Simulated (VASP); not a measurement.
Write the native input for VASP 6.6.1 that does the following.

| Quantity | Value |
| --- | --- |
| Task | relaxation of cell and atoms |
| Functional | PBE |
| Potentials or basis | VASP PAW PBE potentials, release 64 (Sm, Be, B) |
| Cutoff | 600 eV |
| k mesh | 6 × 6 × 4 |
| Occupations | gaussian, width 0.1 eV |
| Spin | no spin polarisation |
| Dipole correction | no |
| Further INCAR settings | ALGO = Normal; EDIFF = 1e-06; IBRION = 2; EDIFFG = -0.04; NSW = 90; ISIF = 3 |

The structure of SmBeB4 lies in POSCAR:

```
SmBeB4
1.0
    3.1425963700      0.0000000000      0.0000000000
   -1.5712981800      2.7215682900      0.0000000000
    0.0000000000      0.0000000000      6.7182204200
Sm Be B
1 1 4
Direct
    0.0000000000      0.0000000000      0.5000000000
    0.0000000000      0.0000000000      0.0000000000
    0.3333333300      0.6666666700      0.7407687300
    0.3333333300      0.6666666700      0.2592312700
    0.6666666700      0.3333333300      0.7407687300
    0.6666666700      0.3333333300      0.2592312700
```

These files were run (other wordings do the same):

INCAR

```
  ALGO = Normal
  EDIFF = 1E-6
  EDIFFG = -0.04
  ENCUT = 600
  GGA = PE
  IBRION = 2
  ISIF = 3
  ISMEAR = 0
  LASPH = T
  LCHARG = F
  LREAL = F
  LWAVE = F
  NELM = 100
  NSW = 90
  PREC = Accurate
  SIGMA = 0.1
```

KPOINTS

```
k-points
0
Gamma
  6 6 4
```

Potentials or basis: VASP PAW PBE potentials, release 64 (Sm, Be, B).

Command:

```sh
$ cat potpaw_PBE.64/Sm/POTCAR potpaw_PBE.64/Be/POTCAR potpaw_PBE.64/B/POTCAR > POTCAR
$ mpirun -np 1 vasp_std > vasp.out
```

Results of the run:

* Relaxed volume: 9.04 Å³/atom
* Relaxed cell: a = 3.044 Å, b = 3.044 Å, c = 6.760 Å, α = 90.00°, β = 90.00°, γ = 120.00°
* Space group after relaxing (to 0.05 Å): P6/mmm (No. 191)
* Energy gained by relaxing: 342.9 meV/atom
* Ionic steps: 9
* Pressure after relaxing: 0.5 GPa
* Largest force after relaxing: 0.026 eV/Å
* Band gap on the k mesh: zero (band 15 reaches 6.67 eV, above the bottom of band 16 at 6.51 eV)

Caveat: the k points lie up to 0.40 Å⁻¹ apart in the final cell; the electronic state changed during the relaxation; spin-orbit coupling is left out, which moves the levels of the heavy elements; without U or exact exchange the f levels are misplaced, which can close gaps and shift moments and volumes.

It took 14 min on 1 thread of Intel(R) Xeon(R) 6975P-C (Granite Rapids), with other jobs on the host, peak memory 0.23 GiB.
